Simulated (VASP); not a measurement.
Write the native input for VASP 6.6.1 that does the following.

| Property | Result |
| --- | --- |
| Task | relaxation of cell and atoms |
| Functional | PBE |
| Potentials or basis | VASP PAW PBE potentials, release 64 (Al, Fe, Co) |
| Cutoff | 600 eV |
| k mesh | 10 × 10 × 10 |
| Occupations | gaussian, width 0.1 eV |
| Spin | no spin polarisation |
| Dipole correction | no |
| Further INCAR settings | ALGO = Fast; EDIFF = 1e-06; IBRION = 2; EDIFFG = -0.01; NSW = 100; ISIF = 3 |

The structure of Al4FeCo3 lies in POSCAR:

```
Al4FeCo3
1.0
   -2.8541907000      2.8541907000      2.8541907000
    2.8541907000     -2.8541907000      2.8541907000
    2.8541907000      2.8541907000     -2.8541907000
Al Fe Co
4 1 3
Direct
    0.0000000000      0.5000000000      0.0000000000
    0.5000000000      0.5000000000      0.5000000000
    0.0000000000      0.0000000000      0.5000000000
    0.5000000000      0.0000000000      0.0000000000
    0.0000000000      0.0000000000      0.0000000000
    0.5000000000      0.0000000000      0.5000000000
    0.5000000000      0.5000000000      0.0000000000
    0.0000000000      0.5000000000      0.5000000000
```

These files were run (other wordings do the same):

INCAR

```
ALGO = Fast
EDIFF = 1E-6
EDIFFG = -0.01
ENCUT = 600
GGA = PE
IBRION = 2
ISIF = 3
ISMEAR = 0
LASPH = True
LCHARG = False
LREAL = False
LWAVE = False
NELM = 60
NSW = 100
PREC = Accurate
SIGMA = 0.1
```

KPOINTS

```
k-points
0
Gamma
  10 10 10
```

Potentials or basis: VASP PAW PBE potentials, release 64 (Al, Fe, Co).

The run is started by

```sh
$ cat potpaw_PBE.64/Al/POTCAR potpaw_PBE.64/Fe/POTCAR potpaw_PBE.64/Co/POTCAR > POTCAR
$ mpirun -np 1 vasp_std > vasp.out
```

It gave:

| Item | Value |
| --- | --- |
| Relaxed volume | 11.62 Å³/atom |
| Relaxed cell | a = 4.943 Å, b = 4.943 Å, c = 4.943 Å, α = 109.47°, β = 109.47°, γ = 109.47° |
| Space group after relaxing (to 0.1 Å) | Im-3m (No. 229) |
| Energy gained by relaxing | 0.0 meV/atom |
| Ionic steps | 3 |
| Pressure after relaxing | 0.0 GPa |
| Band gap on the k mesh | zero (an odd number of electrons rules out a gap without spin polarisation) |

Caveat: the run has no spin polarisation.

Run time: 7.9 min on 1 thread of AMD EPYC 9R14 (Zen 4), on a shared host, peak memory 0.32 GiB.
